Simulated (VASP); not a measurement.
Write the native input for VASP 6.6.1 that does the following.

- Task: single point
- Functional: r2SCAN
- Potentials or basis: VASP PAW PBE potentials, release 64 (Sr_sv, Cl)
- Cutoff: 520 eV
- k mesh: 12 × 12 × 1
- Occupations: gaussian, width 0.01 eV
- Spin: no spin polarisation
- Dipole correction: yes
- Further INCAR settings: ALGO = Normal; EDIFF = 1e-06; NBANDS = 19

System: SrCl2, a slab with vacuum.

```
Sr Cl
1.0
     4.18711    0.00000    0.00000
    -2.09356    3.62615    0.00000
     0.00000    0.00000   31.15339
Sr Cl
1 2
Direct
  0.33333 0.66667 0.28889
  0.66667 0.33333 0.34198
  0.66667 0.33333 0.23580
```

These files were run (other wordings do the same):

POSCAR

```
SrCl2
1.0
    4.1871132350      0.0000000000      0.0000000000
   -2.0935566175      3.6261464300      0.0000000000
    0.0000000000      0.0000000000     31.1533909600
Sr Cl
1 2
Direct
    0.3333333333      0.6666666667      0.2888931100
    0.6666666667      0.3333333333      0.3419823658
    0.6666666667      0.3333333333      0.2358038541
```

INCAR.step1

```
ALGO = Normal ; DIPOL = 0.5 0.5 0.289
EDIFF = 1E-4 ; ENCUT = 520
GGA = PE ; IDIPOL = 3
ISMEAR = 0 ; LASPH = T
LCHARG = F ; LDIPOL = T
LREAL = F ; LWAVE = T
NBANDS = 19 ; NELM = 80
PREC = Accurate ; SIGMA = 0.01
```

INCAR.step2

```
ALGO = Normal ; DIPOL = 0.5 0.5 0.289
EDIFF = 1E-6 ; ENCUT = 520
IDIPOL = 3 ; ISIF = 2
ISMEAR = 0 ; ISTART = 1
LASPH = T ; LCHARG = T
LDIPOL = T ; LELF = T
LMIXTAU = T ; LREAL = F
LVACPOTAV = T ; LVHAR = T
LWAVE = F ; METAGGA = R2SCAN
NBANDS = 19 ; NELM = 80
PREC = Accurate ; SIGMA = 0.01
```

KPOINTS

```
k-points
0
Gamma
  12 12 1
```

Potentials or basis: VASP PAW PBE potentials, release 64 (Sr_sv, Cl).

Run with:

```bash
$ cat potpaw_PBE.64/Sr_sv/POTCAR potpaw_PBE.64/Cl/POTCAR > POTCAR
$ cp INCAR.step1 INCAR
$ mpirun -np 1 vasp_std > vasp.out
$ cp INCAR.step2 INCAR
$ mpirun -np 1 vasp_std > vasp.out
```

It gave:

```yaml
Largest_force: 0.019 eV/Å
Band_gap_on_the_k_mesh: 5.45 eV (least direct gap 5.48 eV)
Ionisation_potential_of_the_upper_face: 8.50 eV
```

Caveat: the PAW data sets were made with another functional, which shifts forces and pressure a little.

Wall time 28 min on 1 thread of Intel(R) Xeon(R) Platinum 8259CL CPU @ 2.50GHz (Skylake/Cascade Lake), with other jobs on the host, peak memory 0.68 GiB.
